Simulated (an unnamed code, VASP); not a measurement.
BaHfO3 in VASP and in the unnamed code

The input INCAR:

```
SYSTEM = BaHfO3
PREC     = Accurate       ! precision mode
ENCUT    = 520            ! plane-wave cutoff, eV
EDIFF    = 1E-7           ! SCF threshold, eV
ISMEAR   = 0              ! smearing method
SIGMA    = 0.01           ! smearing width, eV
LREAL    = .FALSE.        ! projectors in reciprocal space
LASPH    = .TRUE.         ! aspherical terms in the spheres
NELM     = 100            ! most SCF steps
ALGO     = Normal         ! electronic algorithm
ISIF     = 2              ! what is computed and relaxed
LWAVE    = .FALSE.        ! write WAVECAR
LCHARG   = .TRUE.         ! write CHGCAR
GGA      = PE             ! functional
LELF     = .TRUE.         ! ELF
LVHAR    = .TRUE.       
NBANDS   = 27             ! bands
```

The input KPOINTS:

```
regular mesh
0
G
  6 6 6
  0 0 0
```

File POSCAR:

```
BaHfO3
1.0
    4.2885927240      0.0000000000      0.0000000000
    0.0000000000      4.2885927240      0.0000000000
    0.0000000000      0.0000000000      4.2885592321
Ba Hf O
1 1 3
Direct
    0.5000000000      0.5000000000      0.9979803874
    0.0000000000      0.0000000000      0.4979931191
    0.0000000000      0.5000000000      0.4980209704
    0.5000000000      0.0000000000      0.4980209704
    0.0000000000      0.0000000000      0.9980063425
```

Input for the unnamed code:

```yaml
crystal:
  lattice:
    - [4.288592724, 0.0, 0.0]
    - [0.0, 4.288592724, 0.0]
    - [0.0, 0.0, 4.2885592321]
  atoms:
    - { symbol: Ba, position: [0.5, 0.5, 0.9979803874] }
    - { symbol: Hf, position: [0.0, 0.0, 0.4979931191] }
    - { symbol: O, position: [0.0, 0.5, 0.4980209704] }
    - { symbol: O, position: [0.5, 0.0, 0.4980209704] }
    - { symbol: O, position: [0.0, 0.0, 0.9980063425] }
kpoints:
  mp_grid: { grid: [6, 6, 6] }
hamiltonian:
  xc: pbe
scf:
  occupations: { method: fixed }
  n_extra_bands: 5
output:
  forces: true
  stress: true
  eigenvalues: true
```

Alike in both runs: task single point; functional PBE; k mesh 6 × 6 × 6; no spin polarisation.

|  | VASP | unnamed code |
| --- | --- | --- |
| version | VASP 6.6.1 | unnamed code |
| potentials or method | VASP PAW PBE potentials, release 64 (Ba_sv, Hf_pv, O) | plane waves, PAW |
| plane-wave cutoff (eV) | 520 | 420 |
| occupations | gaussian, width 0.01 eV | fixed |
| valence electrons in the cell | 38 | 54 |

|  | VASP | unnamed code | unnamed code less VASP |
| --- | --- | --- | --- |
| gap on the k mesh at the Fermi level (eV) | 3.41 | 3.49 | +0.082 |
| pressure (GPa) | -8.6 | -7.9 | +0.61 |

VASP's potentials hold 38 valence electrons a cell and the unnamed code's 54, so a difference there can come from the potentials and not from the codes.

Neither program's run includes spin-orbit coupling.

Cost of the runs:

- unnamed code: 6.2 s of wall time on 2 threads of an Arm Neoverse V1, started by `dft run input.yaml --threads 2 --pin off --max-ram 3686MiB --backend cpu --events-out ev --progress --plain --runs-dir out`.

Each time is that of a single run on a host shared with other jobs, which can slow it. A time includes anything else that the run computed. The unnamed code was a development build.
